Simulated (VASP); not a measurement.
ZnO, 4 atoms in the cell. Symmetry: P6_3mc, No. 186, hexagonal system. Conventional cell: a = 3.249 Å, b = 3.249 Å, c = 5.206 Å, α = 90.00°, β = 90.00°, γ = 120.00°. Within 2.6 Å of Zn (site symmetry 3m) lie 4 O at 1.97 to 1.98 Å. Within 2.6 Å of O (site symmetry 3m) lie 4 Zn at 1.97 to 1.98 Å. 

| Quantity | Value |
| --- | --- |
| Program | VASP 6.6.1 |
| Task | single point |
| Functional | r2SCAN |
| Potentials or basis | VASP PAW PBE potentials, release 64 (Zn, O) |
| Cutoff | 660 eV |
| k mesh | 6 × 6 × 4 |
| Occupations | gaussian, width 0.01 eV |
| Spin | no spin polarisation |
| Dipole correction | no |
| Further INCAR settings | ALGO = Normal; EDIFF = 1e-06; NBANDS = 26 |

Potentials or basis: VASP PAW PBE potentials, release 64 (Zn, O).

The run is started by

```bash
$ cat potpaw_PBE.64/Zn/POTCAR potpaw_PBE.64/O/POTCAR > POTCAR
$ cp INCAR.step1 INCAR
$ mpirun -np 1 vasp_std > vasp.out
$ cp INCAR.step2 INCAR
$ mpirun -np 1 vasp_std > vasp.out
```

Hardware: 1 thread of Intel Xeon 8481C (shared host).

Q: How long does it take, and how much memory?

A: It took 2.7 min on 1 thread of Intel Xeon 8481C (shared host), peak memory 0.21 GiB. Counts: k points 21.
